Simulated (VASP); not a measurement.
# Al5InAs6 (R3) in VASP: relaxation of cell and atoms with PBE

Aim: the relaxation of cell and atoms of Al5InAs6 with PBE.

Everything below comes from runs of VASP 6.6.1. Logs are shortened: lines on timing, memory, paths and dates and some standing lists are left out, and cuts for length are marked.

## 1. The cell of the first run

The structure is trigonal, space group R3 (No. 146). The conventional cell has a = 7.086 Å, b = 7.086 Å, c = 20.178 Å, α = 90.00°, β = 90.00°, γ = 120.00°. Within 3.3 Å of Al (site symmetry 1) lie 4 As at 2.48 to 2.51 Å. Within 3.3 Å of Al (site symmetry 3) lie 4 As at 2.47 to 2.50 Å. Al (site symmetry 3) has 4 As at 2.46 to 2.51 Å within 3.3 Å. In (site symmetry 3) has 4 As at 2.64 Å within 3.5 Å. Within 3.3 Å of As (site symmetry 1) lie 3 Al at 2.46 to 2.49 Å and 1 In at 2.64 Å. Within 3.3 Å of As (site symmetry 3) lie 4 Al at 2.50 Å. Within 3.3 Å of As (site symmetry 3) lie 3 Al at 2.48 Å and 1 In at 2.64 Å. Within 3.3 Å of As (site symmetry 3) lie 4 Al at 2.51 Å.

## 2. Relaxation of cell and atoms, PBE

INCAR

```
SYSTEM = Al5InAs6
  ALGO = Normal
  EDIFF = 1E-7
  EDIFFG = -0.01
  ENCUT = 600
  GGA = PE
  IBRION = 2
  ISIF = 3
  ISMEAR = 0
  KPAR = 4
  LASPH = .True.
  LCHARG = .False.
  LREAL = .False.
  LWAVE = .False.
  NELM = 80
  NSW = 100
  PREC = Accurate
  SIGMA = 0.02
```

KPOINTS

```
k-points
0
Gamma
  6 6 6
  0 0 0
```

POSCAR

```
Al5InAs6
1.0
    3.5430339000      2.0455716000      6.7260117000
   -3.5430339000      2.0455716000      6.7260117000
    0.0000000000     -4.0911431000      6.7260117000
Al In As
5 1 6
Direct
    0.1623570000      0.5039830000      0.8335050000
    0.5039830000      0.8335050000      0.1623570000
    0.8335050000      0.1623570000      0.5039830000
    0.0015000000      0.0015000000      0.0015000000
    0.6642740000      0.6642740000      0.6642740000
    0.3333760000      0.3333760000      0.3333760000
    0.0233080000      0.3798770000      0.7271950000
    0.3798770000      0.7271950000      0.0233080000
    0.7271950000      0.0233080000      0.3798770000
    0.8774910000      0.8774910000      0.8774910000
    0.2023990000      0.2023990000      0.2023990000
    0.5397360000      0.5397360000      0.5397360000
```

Potentials or basis: VASP PAW PBE potentials, release 64 (Al, In_d, As).

Command:

```
cat potpaw_PBE.64/Al/POTCAR potpaw_PBE.64/In_d/POTCAR potpaw_PBE.64/As/POTCAR > POTCAR
mpirun -np 4 vasp_std > vasp.out
```

OUTCAR:

```text
SYSTEM = Al5InAs6
   EDIFF = 1E-7
   EDIFFG = -0.01
   ENCUT = 600
   GGA = PE
   IBRION = 2
   ISIF = 3
   ISMEAR = 0
   LASPH = .True.
   LREAL = .False.
   NELM = 80
   NSW = 100
   PREC = Accurate

 ion  position               nearest neighbor table
   1  0.162  0.504  0.834-  11 2.48   7 2.49  10 2.50  12 2.51
   2  0.504  0.834  0.162-  11 2.48   8 2.49  10 2.50  12 2.51
   3  0.834  0.162  0.504-  11 2.48   9 2.49  10 2.50  12 2.51
   4  0.002  0.002  0.002-   9 2.47   7 2.47   8 2.47  10 2.50
   5  0.664  0.664  0.664-   8 2.46   9 2.46   7 2.46  12 2.51
   6  0.333  0.333  0.333-  11 2.64   7 2.64   8 2.64   9 2.64
   7  0.023  0.380  0.727-   5 2.46   4 2.47   1 2.49   6 2.64
   8  0.380  0.727  0.023-   5 2.46   4 2.47   2 2.49   6 2.64
   9  0.727  0.023  0.380-   5 2.46   4 2.47   3 2.49   6 2.64
  10  0.877  0.877  0.877-   3 2.50   2 2.50   1 2.50   4 2.50
  11  0.202  0.202  0.202-   1 2.48   3 2.48   2 2.48   6 2.64
  12  0.540  0.540  0.540-   2 2.51   1 2.51   3 2.51   5 2.51

  LATTYP: Found a trigonal (rhomboedric) cell.
 ALAT       =     7.8725272801
 COS(alpha) =     0.5949093095

  Lattice vectors:

 A1 = (   3.5430339000,   2.0455716000,   6.7260117000)
 A2 = (  -3.5430339000,   2.0455716000,   6.7260117000)
 A3 = (   0.0000000000,  -4.0911431000,   6.7260117000)

Analysis of symmetry for initial positions (statically):
=====================================================================
 Subroutine PRICEL returns:
 Original cell was already a primitive cell.

 Routine SETGRP: Setting up the symmetry group for a
 trigonal (rhombohedral) supercell.

 Subroutine GETGRP returns: Found  3 space group operations
 (whereof  3 operations were pure point group operations)
 out of a pool of 12 trial point group operations.

The static configuration has the point symmetry C_3 .

Analysis of symmetry for dynamics (positions and initial velocities):
=====================================================================
 Subroutine PRICEL returns:
 Original cell was already a primitive cell.

 Routine SETGRP: Setting up the symmetry group for a
 trigonal (rhombohedral) supercell.

 Subroutine GETGRP returns: Found  3 space group operations
 (whereof  3 operations were pure point group operations)
 out of a pool of 12 trial point group operations.

The dynamic configuration has the point symmetry C_3 .

 Subroutine INISYM returns: Found  3 space group operations
 (whereof  3 operations are pure point group operations),
 and found     1 'primitive' translations

----------------------------------------------------------------------------------------

                                     Primitive cell

  volume of cell :     292.4818

  direct lattice vectors                    reciprocal lattice vectors
     3.543033900  2.045571600  6.726011700     0.141121992  0.081476820  0.049558839
    -3.543033900  2.045571600  6.726011700    -0.141121992  0.081476820  0.049558839
     0.000000000 -4.091143100  6.726011700     0.000000000 -0.162953640  0.049558840

  length of vectors
     7.872527280  7.872527280  7.872527247     0.170323126  0.170323126  0.170323127

  position of ions in fractional coordinates (direct lattice)
     0.162357000  0.503983000  0.833505000
     0.503983000  0.833505000  0.162357000
     0.833505000  0.162357000  0.503983000
     0.001500000  0.001500000  0.001500000
     0.664274000  0.664274000  0.664274000
     0.333376000  0.333376000  0.333376000
     0.023308000  0.379877000  0.727195000
     0.379877000  0.727195000  0.023308000
     0.727195000  0.023308000  0.379877000
[... 112 lines left out ...]
  Fermi-wavevector in a.u.,A,eV,Ry     =   0.954665  1.804056 12.400161  0.911386
  Thomas-Fermi vector in A             =   2.083433
   LORBIT       =      0    0 simple, 1 ext, 2 COOP (PROOUT), +10 PAW based schemes
   GGA     = PE    functional components
   LHFCALC =     F    Hartree Fock is set to
   AEXX    =    0.0000 exact exchange contribution
   IVDW    =     0    specifies the selected vdW correction
   LEPSILON=     F    determine dielectric tensor
   LRPA    =     F    only Hartree local field effects (RPA)
 conjugate gradient relaxation of ions
 non-spin polarized calculation
 Gauss-broadening in eV      SIGMA  =   0.02
  energy-cutoff  :      600.00
  volume of cell :      292.48
 maximum number of plane-waves:      9796
   NGX = 31   NGY = 31   NGZ = 31

--------------------------------------- Ionic step        1  -------------------------------------------

 number of electron      57.9999999 magnetization

 Free energy of the ion-electron system (eV)
  ---------------------------------------------------
  ext. energy  EPLUGINS =         0.00000000
  ---------------------------------------------------
  free energy    TOTEN  =       -54.51541612 eV

  energy without entropy =      -54.51541612  energy(sigma->0) =      -54.51541612

------------------------ aborting loop because EDIFF is reached ----------------------------------------

  FORCE on cell =-STRESS in cart. coord.  units (eV):
  Direction    XX          YY          ZZ          XY          YZ          ZX
  --------------------------------------------------------------------------------------
  -------------------------------------------------------------------------------------
  Total        0.2499809      0.2499809      0.2491140      0.0000000      0.0000000      0.0000000
  in kB        1.3693630      1.3693630      1.3646143      0.0000000      0.0000000      0.0000000
  external PRESSURE =       1.3677801 kB  Pullay stress =       0.0000000 kB

 VOLUME and BASIS-vectors are now :
 -----------------------------------------------------------------------------
  energy-cutoff  :      600.00
  volume of cell :      292.48
      direct lattice vectors                 reciprocal lattice vectors
     3.543033900  2.045571600  6.726011700     0.141121992  0.081476820  0.049558839
    -3.543033900  2.045571600  6.726011700    -0.141121992  0.081476820  0.049558839
     0.000000000 -4.091143100  6.726011700     0.000000000 -0.162953640  0.049558840

 POSITION                                       TOTAL-FORCE (eV/Angst)
 -----------------------------------------------------------------------------------
     -1.21039     -2.04694     10.08798        -0.001158      0.000908     -0.000299
     -1.16751      2.07170     10.08798         0.001366      0.000549     -0.000299
      2.37790     -0.02476     10.08798        -0.000208     -0.001457     -0.000299
      0.00000      0.00000      0.03027         0.000000      0.000000      0.000219
      0.00000      0.00000     13.40374         0.000000     -0.000000     -0.006384
      0.00000      0.00000      6.72687         0.000000     -0.000000     -0.000324
     -1.26334     -2.15032      7.60295         0.002660      0.004032     -0.000259
     -1.23056      2.16924      7.60295         0.002162     -0.004319     -0.000259
      2.49390     -0.01892      7.60295        -0.004821      0.000287     -0.000259
      0.00000      0.00000     17.70604         0.000000      0.000000      0.001514
      0.00000      0.00000      4.08401         0.000000      0.000000      0.004949
      0.00000      0.00000     10.89081         0.000000      0.000000      0.001698
 -----------------------------------------------------------------------------------
    total drift:                                0.000000     -0.000000     -0.000029

  FREE ENERGIE OF THE ION-ELECTRON SYSTEM (eV)
  ---------------------------------------------------
  free  energy   TOTEN  =       -54.5154161173 eV

  energy  without entropy=      -54.5154161173  energy(sigma->0) =      -54.51541612

--------------------------------------- Ionic step        2  -------------------------------------------

 number of electron      57.9999999 magnetization

 Free energy of the ion-electron system (eV)
  ---------------------------------------------------
  ext. energy  EPLUGINS =         0.00000000
  ---------------------------------------------------
  free energy    TOTEN  =       -54.51561910 eV

  energy without entropy =      -54.51561910  energy(sigma->0) =      -54.51561910

 E-fermi :   3.8519     XC(G=0):  -8.8977

 val. band max:        3.7612970604   @ k =   0.0000   0.0000   0.0000
 cond. band min:       5.0864052004   @ k =   0.0000   0.0000   0.0000
 fundamental gap:      1.3251081400
 Fermi energy:         3.8519293850

 k-point     1 :       0.0000    0.0000    0.0000
  band No.  band energies     occupation
      1     -10.3632      2.00000
      2     -10.3601      2.00000
      3     -10.3601      2.00000
      4     -10.2416      2.00000
      5     -10.2416      2.00000
      6      -7.9779      2.00000
[... 925 lines left out ...]
     35       7.1733      0.00000
     36       7.4871      0.00000

 [... further k-points ...]
[... 5 lines left out ...]
  --------------------------------------------------------------------------------------
  -------------------------------------------------------------------------------------
  Total       -0.1054673     -0.1054673     -0.0999252     -0.0000000     -0.0000000      0.0000000
  in kB       -0.5759996     -0.5759996     -0.5457324     -0.0000000     -0.0000000      0.0000000
  external PRESSURE =      -0.5659105 kB  Pullay stress =       0.0000000 kB

 VOLUME and BASIS-vectors are now :
 -----------------------------------------------------------------------------
  energy-cutoff  :      600.00
  volume of cell :      293.36
      direct lattice vectors                 reciprocal lattice vectors
     3.546594573  2.047627356  6.732747757     0.140980309  0.081395020  0.049509256
    -3.546594573  2.047627356  6.732747757    -0.140980309  0.081395020  0.049509256
    -0.000000000 -4.095254611  6.732747757    -0.000000000 -0.162790040  0.049509257

 POSITION                                       TOTAL-FORCE (eV/Angst)
 -----------------------------------------------------------------------------------
     -1.21166     -2.04896     10.09806        -0.000477     -0.001340     -0.000491
     -1.16861      2.07381     10.09806        -0.000922      0.001083     -0.000491
      2.38028     -0.02485     10.09806         0.001399      0.000257     -0.000491
      0.00000      0.00000      0.03031         0.000000      0.000000      0.003790
      0.00000      0.00000     13.41686         0.000000      0.000000      0.001546
      0.00000      0.00000      6.73359         0.000000      0.000000      0.000279
     -1.26448     -2.15228      7.61055         0.001611      0.003037     -0.002003
     -1.23169      2.17121      7.61055         0.001825     -0.002914     -0.002003
      2.49617     -0.01893      7.61055        -0.003436     -0.000123     -0.002003
     -0.00000      0.00000     17.72385        -0.000000     -0.000000     -0.000939
      0.00000      0.00000      4.08834         0.000000      0.000000      0.003068
      0.00000      0.00000     10.90180        -0.000000     -0.000000     -0.000261
 -----------------------------------------------------------------------------------
    total drift:                                0.000000     -0.000000      0.000712

  FREE ENERGIE OF THE ION-ELECTRON SYSTEM (eV)
  ---------------------------------------------------
  free  energy   TOTEN  =       -54.5156191012 eV

  energy  without entropy=      -54.5156191012  energy(sigma->0) =      -54.51561910

 reached required accuracy - stopping structural energy minimisation
```

It took 9.3 min on 4 MPI ranks of Oxide Virtual Turin-like, shared host; peak memory 0.92 GiB.

Results:

- Free energy: -54.5156 eV
- Relaxed volume: 24.45 Å³/atom
- Relaxed cell: a = 7.880 Å, b = 7.880 Å, c = 7.880 Å, α = 53.49°, β = 53.49°, γ = 53.49°
- Space group after relaxing (to 0.1 Å): R3 (No. 146)
- Energy gained by relaxing: 0.0 meV/atom
- Ionic steps: 2
- Pressure after relaxing: -0.1 GPa
- Largest force after relaxing: 0.004 eV/Å
- Band gap on the k mesh: 1.33 eV

Forces on the atoms (eV/Å):
```
Al   0.000 -0.001  0.000
Al  -0.001  0.001  0.000
Al   0.001  0.000  0.000
Al   0.000  0.000  0.004
Al   0.000  0.000  0.002
In   0.000  0.000  0.000
As   0.002  0.003 -0.002
As   0.002 -0.003 -0.002
As  -0.003  0.000 -0.002
As   0.000  0.000 -0.001
As   0.000  0.000  0.003
As   0.000  0.000  0.000
```

The path:
```
step  energy change (eV)  largest force (eV/Å)  pressure (GPa)  volume (Å³)
   1              0.0000                0.0064            0.14       292.48
   2             -0.0002                0.0040           -0.06       293.36
```

Final structure:
```yaml
crystal:
  lattice:
    - [3.54659, 2.04763, 6.73275]
    - [-3.54659, 2.04763, 6.73275]
    - [0.00000, -4.09525, 6.73275]
  atoms:
    - { symbol: Al, position: [0.16235, 0.50399, 0.83350] }
    - { symbol: Al, position: [0.50399, 0.83350, 0.16235] }
    - { symbol: Al, position: [0.83350, 0.16235, 0.50399] }
    - { symbol: Al, position: [0.00150, 0.00150, 0.00150] }
    - { symbol: Al, position: [0.66426, 0.66426, 0.66426] }
    - { symbol: In, position: [0.33338, 0.33338, 0.33338] }
    - { symbol: As, position: [0.02334, 0.37987, 0.72716] }
    - { symbol: As, position: [0.37987, 0.72716, 0.02334] }
    - { symbol: As, position: [0.72716, 0.02334, 0.37987] }
    - { symbol: As, position: [0.87749, 0.87749, 0.87749] }
    - { symbol: As, position: [0.20241, 0.20241, 0.20241] }
    - { symbol: As, position: [0.53974, 0.53974, 0.53974] }
```

Caveat: spin-orbit coupling is left out, which moves the levels of the heavy elements. A k mesh can miss the band edges.
